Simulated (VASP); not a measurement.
# Pr2F: single point with PBE

Crystal: Pr2F.

```xyz
3
Lattice="5.2029 0.0000 0.0000 -2.6014 4.5058 0.0000 0.0000 0.0000 3.3789" Properties=species:S:1:pos:R:3 pbc="T T T"
Pr    0.0000    3.0039    1.6895
Pr    2.6014    1.5019    1.6895
F     0.0000    0.0000    1.6895
```

The cell was generated, and may not be a known phase.

```yaml
Program: VASP 6.6.1
Task: single point
Functional: PBE
Potentials_or_basis: VASP PAW PBE potentials, release 64 (Pr_3, F), 4f in core
Cutoff: 600 eV
k_mesh: 6 × 6 × 6
Occupations: gaussian, width 0.1 eV
Spin: no spin polarisation
Dipole_correction: no
Further_INCAR_settings: ALGO = Normal; EDIFF = 1e-06; NBANDS = 22
```

* Pressure: -0.1 GPa
* Band gap on the k mesh: zero (an odd number of electrons rules out a gap without spin polarisation)

Levels at points of the mesh, in eV from the Fermi level:
```
           k point  band 11  band 12  band 13  band 14  band 15  band 16  band 17  band 18  band 19  band 20
(0.00, 0.00, 0.00)    -5.41    -4.20    -2.58    -0.64     0.58     1.78     1.78     2.21     2.21     2.47
(0.50, 0.00, 0.00)    -5.36    -4.23    -1.52    -1.10    -0.69     0.07     1.09     2.12     2.47     2.98
(0.00, 0.00, 0.50)    -5.25    -4.88    -1.48    -1.48     0.30     1.65     1.65     2.49     2.49     2.55
(0.50, 0.00, 0.50)    -5.21    -5.04    -2.00    -1.04    -0.34     0.52     0.65     1.90     3.25     4.92
```

Wall time 30 s on 1 thread of AMD EPYC 9R45 96-Core Processor (Zen 5), on a shared host, peak memory 0.21 GiB.

Caveat: spin-orbit coupling is left out, which moves the levels of the heavy elements; the 4f electrons are frozen in the core, so they carry no moment and show no levels; the run has no spin polarisation. With open d or f shells a metallic result of PBE can be an artefact of self-interaction; +U or a hybrid may open a gap.
